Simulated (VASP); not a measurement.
Runs of VASP 6.6.1 on Fe. The structure is that of space group P6_3/mmc (No. 194), or close to it. The cells are those of the table. 

```tsv
task	cell	cutoff (eV)	gap on the mesh (eV)	pressure (GPa)
single point	a = 2.478, b = 2.478, c = 3.913 Å, angles 90.0, 90.0, 120.0°, 2 atoms	520	none	-16.8
single point	a = 2.454, b = 2.454, c = 3.878 Å, angles 90.0, 90.0, 120.0°, 2 atoms	520	none	(a)
single point	a = 2.404, b = 2.404, c = 3.805 Å, angles 90.0, 90.0, 120.0°, 2 atoms	520	none	10.1
relaxation of shape and atoms at fixed volume	relaxed from a = 2.509, b = 2.509, c = 3.961 Å, angles 90.0, 90.0, 120.0°, 2 atoms	600	none	-25.0
single point	a = 2.429, b = 2.429, c = 3.842 Å, angles 90.0, 90.0, 120.0°, 2 atoms	520	none	-0.3
single point	a = 2.434, b = 2.434, c = 3.842 Å, angles 90.0, 90.0, 120.0°, 2 atoms	520	none	-1.8
single point	a = 2.325, b = 2.325, c = 3.689 Å, angles 90.0, 90.0, 120.0°, 2 atoms	520	none	(b)
single point	a = 2.510, b = 2.510, c = 3.958 Å, angles 90.0, 90.0, 120.0°, 2 atoms	520	none	-24.9
```

Alike in all rows: level PBEsol; potentials or basis VASP PAW PBE potentials, release 64 (Fe); no spin polarisation; k mesh 18 × 18 × 12; smearing gaussian 0.1 eV.

Fill in the values left out.

(a) -9.3; (b) 55.2.

Caveats: the PAW data sets were made with another functional, which shifts forces and pressure a little; the run has no spin polarisation.

A gap of «none» marks levels without a gap at the run's occupations.

Wall-clock times with 2 atoms in the input: PBEsol single point (7 runs), 26 to 35 s each on one MPI rank of Intel Xeon 6975P-C (Granite Rapids); PBEsol cell relaxation, 4.5 min on one MPI rank of AMD EPYC 7R13 (Zen 3). Launch command: `mpirun -np 1 vasp_std > vasp.out`. This isn't a like-for-like benchmark. The hosts were shared, so the times are rough.
